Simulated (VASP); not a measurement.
A run of VASP 6.6.1 is set up as follows.

File INCAR:

```
  PREC = Accurate
  ENCUT = 520
  EDIFF = 1E-6
  ISMEAR = 0
  SIGMA = 0.1
  LREAL = F
  LASPH = T
  NELM = 150
  ALGO = Normal
  ISIF = 2
  LWAVE = F
  LCHARG = T
  ISPIN = 2
  MAGMOM = 0 0 0 4
  LORBIT = 11
  LMAXMIX = 6
  GGA = PE
  LELF = T
  LVHAR = T
  NBANDS = 32
```

The input KPOINTS:

```
Automatic mesh
0
Gamma
  4 4 4
```

Contents of POSCAR:

```
La3Fe
1.0
   -3.1252571083      3.1252571083      3.1252571083
    3.1252571083     -3.1252571083      3.1252571083
    3.1252571083      3.1252571083     -3.1252571083
La Fe
3 1
Direct
    0.0000000000      0.5000000000      0.5000000000
    0.5000000000      0.0000000000      0.5000000000
    0.5000000000      0.5000000000      0.0000000000
    0.0000000000      0.0000000000      0.0000000000
```

Potentials or basis: VASP PAW PBE potentials, release 64 (La, Fe).

Run with:

```sh
$ cat potpaw_PBE.64/La/POTCAR potpaw_PBE.64/Fe/POTCAR > POTCAR
$ mpirun -np 1 vasp_std > vasp.out
```

(1) What does it give for the net moment?

(2) Predict the pressure.

## Answers

(1) 2.78 μB per cell.

(2) 0.0 GPa.

Timing: the PBE single point behind this (4 atoms in its input) needed 4 min on one MPI rank of virtual AMD Turin. The host was shared, so the time is rough.
